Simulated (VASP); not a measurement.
# Fe in VASP: single point with PBE

Aim: the single point of Fe with PBE.

Everything below comes from runs of VASP 6.6.1. Logs are shortened: lines on timing, memory, paths and dates and some standing lists are left out, and cuts for length are marked.

## 1. The cell of the first run

The cell holds a slab with vacuum, 3 atoms: a = 4.004 Å, b = 4.004 Å, c = 14.635 Å, α = 90.00°, β = 90.00°, γ = 120.00°.

## 2. Single point, PBE, collinear spin, ferromagnetic start

Contents of INCAR:

```
SYSTEM = Fe
PREC = Accurate
ENCUT = 520
EDIFF = 1E-6
ISMEAR = -1
SIGMA = 0.1
LREAL = .False.
LASPH = .True.
NELM = 150
ALGO = Normal
ISIF = 2
LWAVE = .False.
LCHARG = .False.
ISPIN = 2
MAGMOM = 2.5 2.5 2.5
LORBIT = 11
LMAXMIX = 4
LDIPOL = .True.
IDIPOL = 3
DIPOL = 0.5 0.5 0.500
GGA = PE
NBANDS = 23
```

Contents of KPOINTS:

```
regular mesh
0
Gamma
  11 11 1
  0 0 0
```

Contents of POSCAR:

```
Fe
1.0
    4.0041382719      0.0000000000      0.0000000000
   -2.0020691359      3.4676854637      0.0000000000
    0.0000000000      0.0000000000     14.6347000000
Fe
3
Direct
    0.1666666667      0.3333333333      0.4689490938
    0.5000000000      1.0000000000      0.5000000103
    0.8333333333      0.6666666667      0.5310508957
```

Potentials or basis: VASP PAW PBE potentials, release 64 (Fe).

Launch:

```sh
cat potpaw_PBE.64/Fe/POTCAR > POTCAR
mpirun -np 1 vasp_std > vasp.out
```

OUTCAR:

```text
SYSTEM = Fe
   PREC = Accurate
   ENCUT = 520
   EDIFF = 1E-6
   ISMEAR = -1
   LREAL = .False.
   LASPH = .True.
   NELM = 150
   ISIF = 2
   ISPIN = 2
   LORBIT = 11
   GGA = PE

 ion  position               nearest neighbor table
   1  0.167  0.333  0.469-   2 2.36   2 2.36   2 2.36   3 2.48   3 2.48   3 2.48
   2  0.500  0.000  0.500-   3 2.36   3 2.36   3 2.36   1 2.36   1 2.36   1 2.36
   3  0.833  0.667  0.531-   2 2.36   2 2.36   2 2.36   1 2.48   1 2.48   1 2.48

  LATTYP: Found a hexagonal cell.
 ALAT       =     4.0041382719
 C/A-ratio  =     3.6548937640

  Lattice vectors:

 A1 = (   4.0041382719,   0.0000000000,   0.0000000000)
 A2 = (  -2.0020691359,   3.4676854637,   0.0000000000)
 A3 = (   0.0000000000,   0.0000000000,  14.6347000000)

Analysis of symmetry for initial positions (statically):
=====================================================================
 Subroutine PRICEL returns:
 Original cell was already a primitive cell.

 Routine SETGRP: Setting up the symmetry group for a
 hexagonal supercell.

 Subroutine GETGRP returns: Found 12 space group operations
 (whereof  4 operations were pure point group operations)
 out of a pool of 24 trial point group operations.

The static configuration has the point symmetry C_2h.
 The point group associated with its full space group is D_3d.

Analysis of symmetry for dynamics (positions and initial velocities):
=====================================================================
 Subroutine PRICEL returns:
 Original cell was already a primitive cell.

 Routine SETGRP: Setting up the symmetry group for a
 hexagonal supercell.

 Subroutine GETGRP returns: Found 12 space group operations
 (whereof  4 operations were pure point group operations)
 out of a pool of 24 trial point group operations.

The dynamic configuration has the point symmetry C_2h.
 The point group associated with its full space group is D_3d.

Analysis of structural, dynamic, and magnetic symmetry:
=====================================================================
 Subroutine PRICEL returns:
 Original cell was already a primitive cell.

 Routine SETGRP: Setting up the symmetry group for a
 hexagonal supercell.

 Subroutine GETGRP returns: Found 12 space group operations
 (whereof  4 operations were pure point group operations)
 out of a pool of 24 trial point group operations.

The overall configuration has the point symmetry C_2h.
 The point group associated with its full space group is D_3d.

 Subroutine INISYM returns: Found 12 space group operations
 (whereof  4 operations are pure point group operations),
 and found     1 'primitive' translations

----------------------------------------------------------------------------------------

                                     Primitive cell

  volume of cell :     203.2042

  direct lattice vectors                    reciprocal lattice vectors
     4.004138272  0.000000000  0.000000000     0.249741625  0.144188395  0.000000000
    -2.002069136  3.467685464  0.000000000     0.000000000  0.288376789  0.000000000
     0.000000000  0.000000000 14.634700000     0.000000000  0.000000000  0.068330748

  length of vectors
     4.004138272  4.004138272 14.634700000     0.288376789  0.288376789  0.068330748

  position of ions in fractional coordinates (direct lattice)
     0.166666667  0.333333333  0.468949094
     0.500000000  0.000000000  0.500000010
     0.833333333  0.666666667  0.531050896

  ion indices of the primitive-cell ions
   primitive index   ion index
                 1           1
                 2           2
                 3           3

----------------------------------------------------------------------------------------

 KPOINTS: regular mesh

Automatic generation of k-mesh.
 Grid dimensions read from file:
 generate k-points for:   11   11    1

 Generating k-lattice:

  Cartesian coordinates                     Fractional coordinates (reciprocal lattice)
     0.022703784  0.013108036  0.000000000     0.090909091 -0.000000000  0.000000000
     0.000000000  0.026216072  0.000000000     0.000000000  0.090909091  0.000000000
     0.000000000  0.000000000  0.068330748     0.000000000  0.000000000  1.000000000

  Length of vectors
     0.026216072  0.026216072  0.068330748

  Shift w.r.t. Gamma in fractional coordinates (k-lattice)
     0.000000000  0.000000000  0.000000000

 Subroutine IBZKPT returns following result:
 ===========================================

 Found     16 irreducible k-points:

 Following reciprocal coordinates:
            Coordinates               Weight
  0.000000  0.000000  0.000000      1.000000
  0.090909  0.000000  0.000000      6.000000
  0.181818 -0.000000  0.000000      6.000000
  0.272727 -0.000000  0.000000      6.000000
  0.363636  0.000000  0.000000      6.000000
  0.454545  0.000000  0.000000      6.000000
[... 8 lines left out ...]
  0.272727  0.272727  0.000000      6.000000
  0.363636  0.272727  0.000000      6.000000
   k-points           NKPTS =     16   k-points in BZ     NKDIM =     16   number of bands    NBANDS=     23
   number of dos      NEDOS =    301   number of ions     NIONS =      3
   total plane-waves  NPLWV = 100800
   dimension x,y,z NGX =    30 NGY =   30 NGZ =  112
   dimension x,y,z NGXF=    60 NGYF=   60 NGZF=  224
   ions per type =               3
   NGX,Y,Z   is equivalent  to a cutoff of  12.46, 12.46, 12.72 a.u.
   NGXF,Y,Z  is equivalent  to a cutoff of  24.91, 24.91, 25.45 a.u.
 SYSTEM =  Fe
   PREC   = accura    normal or accurate (medium, high low for compatibility)
   ISTART =      0    job   : 0-new  1-cont  2-samecut
   ICHARG =      2    charge: 1-file 2-atom 10-const
   ISPIN  =      2    spin polarized calculation?
   LNONCOLLINEAR =      F non collinear calculations
   LSORBIT =      F    spin-orbit coupling
   LASPH  =      T    aspherical Exc in radial PAW
   ENCUT  =  520.0 eV  38.22 Ry    6.18 a.u.   7.45  7.45 27.21*2*pi/ulx,y,z
   NELM   =    150;   NELMIN=  2; NELMDL= -5     # of ELM steps
   EDIFF  = 0.1E-05   stopping-criterion for ELM
   LREAL  =      F    real-space projection
   EDIFFG = 0.1E-04   stopping-criterion for IOM
   NSW    =      0    number of steps for IOM
   IBRION =     -1    ionic relax: 0-MD 1-quasi-New 2-CG
   NFREE  =      0    steps in history (QN), initial steepest desc. (CG)
   ISIF   =      2    stress and relaxation
   ISYM   =      2    0-nonsym 1-usesym 2-fastsym
   POTIM  = 0.5000    time-step for ionic-motion
   TEBEG  =    0.0;   TEEND  =   0.0 temperature during run
   PSTRESS=    0.0 pullay stress
   NELECT =      24.0000    total number of electrons
   NUPDOWN=      -1.0000    fix difference up-down
   EMIN   =  10.00;   EMAX   =-10.00  energy-range for DOS
   EFERMI =   0.00;   METHOD = LEGACY
   ISMEAR =    -1;   SIGMA  =   0.10  broadening in eV -4-tet -1-fermi 0-gaus
   EFERMI_NEDOS =   21; number of points for ismear=-14 and -15
   IALGO  =     38    algorithm
   IMIX   =      4    mixing-type and parameters
     AMIX     =   0.40;   BMIX     =  1.00
     AMIX_MAG =   1.60;   BMIX_MAG =  1.00
  volume/ion in A,a.u.               =      67.73       457.10
  Fermi-wavevector in a.u.,A,eV,Ry     =   0.803220  1.517865  8.777962  0.645162
  Thomas-Fermi vector in A             =   1.911046
   LORBIT       =     11    0 simple, 1 ext, 2 COOP (PROOUT), +10 PAW based schemes
   GGA     = PE    functional components
   LHFCALC =     F    Hartree Fock is set to
   AEXX    =    0.0000 exact exchange contribution
   IVDW    =     0    specifies the selected vdW correction
   LEPSILON=     F    determine dielectric tensor
   LRPA    =     F    only Hartree local field effects (RPA)
 spin polarized calculation
  energy-cutoff  :      520.00
  volume of cell :      203.20
 maximum number of plane-waves:      5509
 NGX is ok and might be reduce to    30
   NGX = 15   NGY = 15   NGZ = 55

 dipolmoment           0.000000      0.000000     -0.000000 electrons x Angstroem

 number of electron      24.0000014 magnetization       7.6844896

 dipolmoment           0.000000      0.000000      0.000000 electrons x Angstroem

 Free energy of the ion-electron system (eV)
  ---------------------------------------------------
  ext. energy  EPLUGINS =         0.00000000
  ---------------------------------------------------
  free energy    TOTEN  =       -20.39431092 eV

  energy without entropy =      -20.26658460  energy(sigma->0) =      -20.33044776

 E-fermi :  -2.6434     XC(G=0):  -3.5009

 val. band max:       -2.6465544402   @ k =   0.0909   0.0909   0.0000
 cond. band min:      -2.6308241512   @ k =   0.3636   0.0909   0.0000
 fundamental gap:      0.0157302889
 Fermi energy:        -2.6433585859

 spin component 1

 k-point     1 :       0.0000    0.0000    0.0000
  band No.  band energies     occupation
      1      -8.6443      1.00000
      2      -6.1793      1.00000
      3      -6.1793      1.00000
      4      -5.6780      1.00000
      5      -5.6780      1.00000
      6      -5.2438      1.00000
[... 389 lines left out ...]
      6      -5.3952      1.00000
[... 15 lines left out ...]
     22       4.8297      0.00000
     23       4.8662      0.00000
 Fermi energy:        -2.6433585859

 spin component 2

 k-point     1 :       0.0000    0.0000    0.0000
  band No.  band energies     occupation
      1      -8.1758      1.00000
      2      -4.3208      1.00000
      3      -4.3208      1.00000
      4      -3.6578      0.99996
      5      -3.6578      0.99996
      6      -3.4763      0.99976
[... 405 lines left out ...]
     22       4.9142      0.00000
     23       4.9625      0.00000

------------------------ aborting loop because EDIFF is reached ----------------------------------------

 vacuum level on the upper side and lower side of the slab       (xc-potential included)        -0.003        -0.003

  FORCE on cell =-STRESS in cart. coord.  units (eV):
  Direction    XX          YY          ZZ          XY          YZ          ZX
  --------------------------------------------------------------------------------------
  -------------------------------------------------------------------------------------
  Total       -0.0992288     -0.0992288      0.0285310     -0.0000000      0.0000000      0.0000000
  in kB       -0.7823765     -0.7823765      0.2249545     -0.0000000      0.0000000      0.0000000
  external PRESSURE =      -0.4465995 kB  Pullay stress =       0.0000000 kB

 VOLUME and BASIS-vectors are now :
 -----------------------------------------------------------------------------
  energy-cutoff  :      520.00
  volume of cell :      203.20
      direct lattice vectors                 reciprocal lattice vectors
     4.004138272  0.000000000  0.000000000     0.249741625  0.144188395  0.000000000
    -2.002069136  3.467685464  0.000000000     0.000000000  0.288376789  0.000000000
     0.000000000  0.000000000 14.634700000     0.000000000  0.000000000  0.068330748

 POSITION                                       TOTAL-FORCE (eV/Angst)
 -----------------------------------------------------------------------------------
      0.00000      1.15590      6.86293         0.000000     -0.000000     -0.030474
      2.00207      0.00000      7.31735         0.000000      0.000000      0.000000
      2.00207      2.31179      7.77177        -0.000000      0.000000      0.030474
 -----------------------------------------------------------------------------------
    total drift:                                0.000000     -0.000000     -0.000005

  FREE ENERGIE OF THE ION-ELECTRON SYSTEM (eV)
  ---------------------------------------------------
  free  energy   TOTEN  =       -20.3943109204 eV

  energy  without entropy=      -20.2665846029  energy(sigma->0) =      -20.33044776

 vacuum level on the upper side and lower side of the slab         1.854         1.854

 total charge

# of ion       s       p       d       tot
------------------------------------------
    1        0.505   0.353   6.215   7.072
    2        0.528   0.404   6.286   7.217
    3        0.505   0.353   6.215   7.072
--------------------------------------------------
tot          1.537   1.109  18.715  21.361

 magnetization (x)

# of ion       s       p       d       tot
------------------------------------------
    1        0.015  -0.018   2.627   2.624
    2        0.003   0.004   2.248   2.256
    3        0.015  -0.018   2.627   2.624
--------------------------------------------------
tot          0.034  -0.032   7.502   7.504
```

Run time: 6.7 min. Hardware: 1 thread of AMD EPYC 7R13 (Zen 3), shared host; peak memory 0.38 GiB.

What came out:

```yaml
Free_energy: -20.3943 eV
Largest_force: 0.030 eV/Å
Net_moment: 7.68 μB per cell
Site_moments: Fe +2.62, +2.26 (each value once) μB
Valence_electrons_inside_the_program's_atomic_spheres: Fe 7.07, 7.22 (each value once)
```

Forces on the atoms (eV/Å):
```
Fe   0.000  0.000 -0.030
Fe   0.000  0.000  0.000
Fe   0.000  0.000  0.030
```

Levels at points of the mesh, in eV from the Fermi level:
Spin up:
| k point | band 14 | band 15 | band 16 | band 17 | band 18 | band 19 |
| --- | --- | --- | --- | --- | --- | --- |
| (0.00, 0.00, 0.00) | -1.11 | -0.88 | -0.88 | -0.29 | 3.67 | 4.80 |
Spin down:
```
           k point  band 4  band 5  band 6  band 7  band 8  band 9  band 10  band 11  band 12  band 13
(0.00, 0.00, 0.00)   -1.01   -1.01   -0.83   -0.55   -0.55   -0.11     0.97     0.97     1.15     1.29
```
